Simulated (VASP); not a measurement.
A run of VASP 6.6.1 is set up as follows.

Contents of INCAR:

```
PREC     = Accurate       # precision mode
ENCUT    = 600            # plane-wave cutoff, eV
EDIFF    = 1E-8           # SCF threshold, eV
ISMEAR   = -1             # smearing method
SIGMA    = 0.05           # smearing width, eV
LREAL    = False          # projectors in reciprocal space
LASPH    = True           # aspherical terms in the spheres
NELM     = 100            # most SCF steps
ALGO     = Normal         # electronic algorithm
ISIF     = 3              # what is computed and relaxed
LWAVE    = False          # write WAVECAR
LCHARG   = True           # write CHGCAR
IBRION   = 6              # ionic algorithm
NFREE    = 2            
POTIM    = 0.015          # step
NSW      = 1              # ionic steps
```

KPOINTS

```
Automatic mesh
0
Gamma
  12 12 12
```

POSCAR

```
LaZn
1.0
    3.6440950151      0.0000000000      0.0000000000
    0.0000000000      3.6440950151      0.0000000000
    0.0000000000      0.0000000000      3.6440950151
La Zn
1 1
Direct
    0.5000000000      0.5000000000      0.5000000000
    0.0000000000      0.0000000000      0.0000000000
```

Potentials or basis: VASP PAW LDA potentials, release 64 (La, Zn).

Command:

```bash
$ cat potpaw_LDA.64/La/POTCAR potpaw_LDA.64/Zn/POTCAR > POTCAR
$ mpirun -np 1 vasp_std > vasp.out
```

(1) What does it give for the elastic constants C11, C12, C44?

(2) Estimate the Voigt bulk modulus.

(3) Estimate the highest phonon frequency at Γ.

Results:

(1) 81, 47, 43 GPa.

(2) 58 GPa.

(3) 125 cm⁻¹.

Time and hardware: the LDA elastic-constant run behind this (2 atoms in its input) took 1.7 h (wall time) on one MPI rank of Intel Xeon 8259CL. The host was shared with other jobs.
